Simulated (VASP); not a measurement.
**Al7N: single point with PBE**

The system is Al7N.

```
Al N
1.0
     4.77359    0.00000    0.00000
    -2.38679    4.13405    0.00000
     0.00000    0.00000    7.15100
Al N
7 1
Direct
  0.66644 0.00000 0.69926
  0.00000 0.66644 0.69926
  0.33356 0.33356 0.69926
  0.66644 0.00000 0.30074
  0.00000 0.66644 0.30074
  0.33356 0.33356 0.30074
  0.00000 0.00000 0.00000
  0.00000 0.00000 0.50000
```

The cell was generated, and may not be a known phase.

| Quantity | Value |
| --- | --- |
| Program | VASP 6.6.1 |
| Task | single point |
| Functional | PBE |
| Potentials or basis | VASP PAW PBE potentials, release 64 (Al, N) |
| Cutoff | 600 eV |
| k mesh | 4 × 4 × 2 |
| Occupations | gaussian, width 0.2 eV |
| Spin | no spin polarisation |

- Pressure: 0.2 GPa
- Largest force: 0.030 eV/Å
- Band gap on the k mesh: zero (bands 13 and 14 overlap by 0.40 eV)

Forces on the atoms (eV/Å):
```
Al   0.024  0.000 -0.018
Al  -0.012  0.021 -0.018
Al  -0.012 -0.021 -0.018
Al   0.024  0.000  0.018
Al  -0.012  0.021  0.018
Al  -0.012 -0.021  0.018
Al   0.000  0.000  0.000
N    0.000  0.000  0.000
```

Stress tensor (GPa, compression positive):
```
 0.45  0.00  0.00
 0.00  0.45  0.00
 0.00  0.00 -0.34
```

Levels at points of the mesh, in eV from the Fermi level:
```tsv
k point	band 11	band 12	band 13	band 14	band 15	band 16
(0.00, 0.00, 0.00)	-0.83	-0.42	-0.42	-0.27	-0.27	0.09
(0.50, 0.00, 0.00)	-1.62	-1.10	-1.05	-0.02	1.61	1.92
(0.00, 0.00, 0.50)	-1.39	-1.24	-1.24	-0.16	0.28	0.28
(0.50, 0.00, 0.50)	-2.42	-0.40	-0.27	0.33	1.33	2.21
```

Wall time 52 s on 1 thread of Intel Xeon 8481C (shared host), peak memory 0.29 GiB.

Caveat: the k points lie up to 0.44 Å⁻¹ apart; semilocal functionals underestimate gaps, and a narrow one can read as zero.
